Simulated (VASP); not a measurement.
## TiCo3: single point with r2SCAN

The system is TiCo3.

```xyz
4
Lattice="3.6591 0.0754 -0.0053 0.0754 3.6456 -0.0024 -0.0053 -0.0024 3.5997" Properties=species:S:1:pos:R:3 pbc="T T T"
Ti    0.0261   -0.0860   -0.0692
Co    0.1437    1.7937    1.8105
Co    1.7927    0.1335    1.9862
Co    1.8313    2.0787    0.1743
```

```
Program             : VASP 6.6.1
Task                : single point
Functional          : r2SCAN
Potentials or basis : VASP PAW PBE potentials, release 64 (Ti_sv, Co)
Cutoff              : 520 eV
k mesh              : 2 × 2 × 2
Occupations         : gaussian, width 0.1 eV
Spin                : collinear spin, ferrimagnetic start
Starting moments    : [-0.63, 1.55, 1.46, 1.47] μB
```

| Quantity | Value |
| --- | --- |
| Pressure | -2.0 GPa |
| Largest force | 1.751 eV/Å |
| Net moment | 2.50 μB per cell |
| Site moments | Ti -0.70; Co +1.28, +1.15 μB |
| Valence electrons inside the program's atomic spheres | Ti 10.37; Co 8.34, 8.37 |

Forces in eV/Å, atoms in the order of the input:
```
Ti  -0.704  1.135  1.132
Co  -0.860  0.520  0.421
Co   0.715 -0.268 -0.991
Co   0.850 -1.387 -0.562
```

Stress tensor (GPa, compression positive):
```
-2.83 -2.62 -0.70
-2.62 -2.90 -1.93
-0.70 -1.93 -0.40
```

Levels at points of the mesh, in eV from the Fermi level:
Spin up:
| k point | band 19 | band 20 | band 21 | band 22 | band 23 | band 24 |
| --- | --- | --- | --- | --- | --- | --- |
| (0.00, 0.00, 0.00) | -0.80 | -0.67 | 1.42 | 1.59 | 2.73 | 3.11 |
| (0.50, 0.00, 0.00) | -1.49 | -1.13 | -0.70 | 1.19 | 1.38 | 1.45 |
| (0.00, 0.50, 0.00) | -1.57 | -1.20 | -0.91 | 1.06 | 1.14 | 1.42 |
| (0.50, 0.50, 0.00) | -1.78 | -1.55 | -1.22 | 0.60 | 1.17 | 1.61 |
| (0.00, 0.00, 0.50) | -1.50 | -1.22 | -0.88 | 0.84 | 1.09 | 1.34 |
| (0.50, 0.00, 0.50) | -1.88 | -1.67 | -1.14 | 0.87 | 0.97 | 1.64 |
| (0.00, 0.50, 0.50) | -1.67 | -1.46 | -1.14 | 0.99 | 1.06 | 1.65 |
| (0.50, 0.50, 0.50) | -0.90 | -0.43 | 0.21 | 0.58 | 0.78 | 1.43 |
Spin down:
| k point | band 16 | band 17 | band 18 | band 19 | band 20 | band 21 |
| --- | --- | --- | --- | --- | --- | --- |
| (0.00, 0.00, 0.00) | 0.34 | 0.77 | 1.35 | 1.45 | 1.50 | 1.58 |
| (0.50, 0.00, 0.00) | -0.53 | -0.37 | -0.10 | 0.29 | 0.56 | 1.19 |
| (0.00, 0.50, 0.00) | -0.71 | -0.37 | -0.18 | 0.20 | 0.46 | 0.87 |
| (0.50, 0.50, 0.00) | -1.16 | -0.75 | -0.36 | -0.33 | -0.20 | 0.49 |
| (0.00, 0.00, 0.50) | -0.69 | -0.44 | -0.19 | 0.26 | 0.46 | 0.81 |
| (0.50, 0.00, 0.50) | -1.33 | -0.73 | -0.36 | -0.29 | -0.14 | 0.36 |
| (0.00, 0.50, 0.50) | -0.76 | -0.56 | -0.44 | -0.09 | 0.10 | 0.68 |
| (0.50, 0.50, 0.50) | -0.65 | -0.46 | -0.39 | -0.09 | 0.29 | 1.18 |

Run time: 3 min on 1 thread of Intel(R) Xeon(R) 6975P-C (Granite Rapids), with other jobs on the host, peak memory 0.19 GiB.

Caveat: the k points lie up to 0.87 Å⁻¹ apart; the PAW data sets were made with another functional, which shifts forces and pressure a little.
